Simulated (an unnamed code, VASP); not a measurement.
## KBr in VASP and in the unnamed code

```xyz
4
Lattice="4.6044 0.0000 0.0000 -2.3022 3.9876 0.0000 0.0000 0.0000 8.0995" Properties=species:S:1:pos:R:3 pbc="T T T"
K     0.0000    0.0000    0.0000
K     0.0000    0.0000    4.0497
Br    0.0000    2.6584    2.0249
Br    2.3022    1.3292    6.0746
```

Alike in both runs: task single point; functional r2SCAN; k mesh 6 × 6 × 4; no spin polarisation.

|  | VASP | unnamed code |
| --- | --- | --- |
| version | VASP 6.6.1 | unnamed code |
| potentials or method | VASP PAW PBE potentials, release 64 (K_sv, Br) | plane waves, PAW |
| plane-wave cutoff (eV) | 520 | 500 |
| occupations | gaussian, width 0.01 eV | fixed |
| valence electrons in the cell | 32 | 32 |

|  | VASP | unnamed code | unnamed code less VASP |
| --- | --- | --- | --- |
| gap on the k mesh at the Fermi level (eV) | 4.92 | 4.91 | -0.002 |
| pressure (GPa) | -0.4 | -0.4 | +0.01 |
| traceless stress, the component that is largest in VASP (GPa) | -0.05 | -0.05 | -0.004 |

VASP's potentials were made for PBE, not for r2SCAN.

How long it took:

|  | VASP | unnamed code |
| --- | --- | --- |
| wall time | not given | 4.4 s |
| run on | 1 core | 2 threads |
| processor | Intel Xeon 6975P-C (Granite Rapids) | Arm Neoverse V1 |
| launch command | `mpirun -np 1 vasp_std > vasp.out` | `dft run input.yaml --threads 2 --pin off --max-ram 2764MiB --backend cpu --events-out ev --progress --plain --runs-dir out` |

Each run was timed once on a shared host, so it is rough. A run may also have computed things that aren't shown. The unnamed code was a development build.
